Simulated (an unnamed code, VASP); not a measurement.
Two plane-wave programs on Mg3CdSe4

```
Mg Cd Se
1.0
     4.30827   -0.00049    0.00051
    -0.00034    4.29323    0.00056
    -0.00059    0.00058   11.96122
Mg Cd Se
3 1 4
Direct
  0.00008 0.99997 0.75471
  0.49967 0.49990 0.99991
  0.99981 0.00014 0.24495
  0.50058 0.50004 0.49978
  0.49982 0.99985 0.12275
  0.00028 0.50004 0.36689
  0.50008 0.00011 0.63340
  0.99969 0.49995 0.87760
```

Change from the starting cell: cell x1, atoms moved at random (sigma 0.1 Å) and cell strained at random (1.5 %), then relaxed without symmetry.

Alike in both runs: functional PBE; k mesh 4 × 4 × 1; occupations gaussian, width 0.1 eV; no spin polarisation.

The unnamed code relaxed the structure, and its values are those at the end. VASP's run is a single point on that final structure, the one shown.

|  | VASP | unnamed code |
| --- | --- | --- |
| version | VASP 6.6.1 | unnamed code |
| potentials or method | VASP PAW PBE potentials, release 64 (Mg, Cd, Se) | scalar-relativistic, plane waves, PAW |
| plane-wave cutoff (eV) | 520 | 420 |
| valence electrons in the cell | 42 | 114 |

|  | VASP | unnamed code | unnamed code less VASP |
| --- | --- | --- | --- |
| gap on the k mesh at the Fermi level (eV) | 1.85 | 1.86 | +0.004 |
| least direct gap on the mesh (eV) | 1.85 | 1.86 | +0.004 |
| pressure (GPa) | 0.0 | -0.1 | -0.03 |
| rms of the force components (eV/Å) | 0.011 | 0.003 | -0.0075 |

VASP's potentials hold 42 valence electrons a cell and the unnamed code's 114, so a difference there can come from the potentials and not from the codes.

The k mesh is coarse, so the values compare programs but aren't converged.

Run times:

|  | unnamed code | VASP |
| --- | --- | --- |
| wall time | 33 s | not given |
| run on | 1 thread | 1 core |
| processor | Intel Xeon 6975P-C (Granite Rapids) | Intel Xeon 6975P-C (Granite Rapids) |
| launch command | `dft run input.yaml --threads 1 --pin off --max-ram 2560MiB --backend cpu --events-out ev --progress --plain --runs-dir out` | `mpirun -np 1 vasp_std > vasp.out` |

Each run was timed once on a shared host, so it is rough. The unnamed code's time covers its whole relaxation, of 5 steps. The unnamed code was a development build. These times show the scale of the cost.
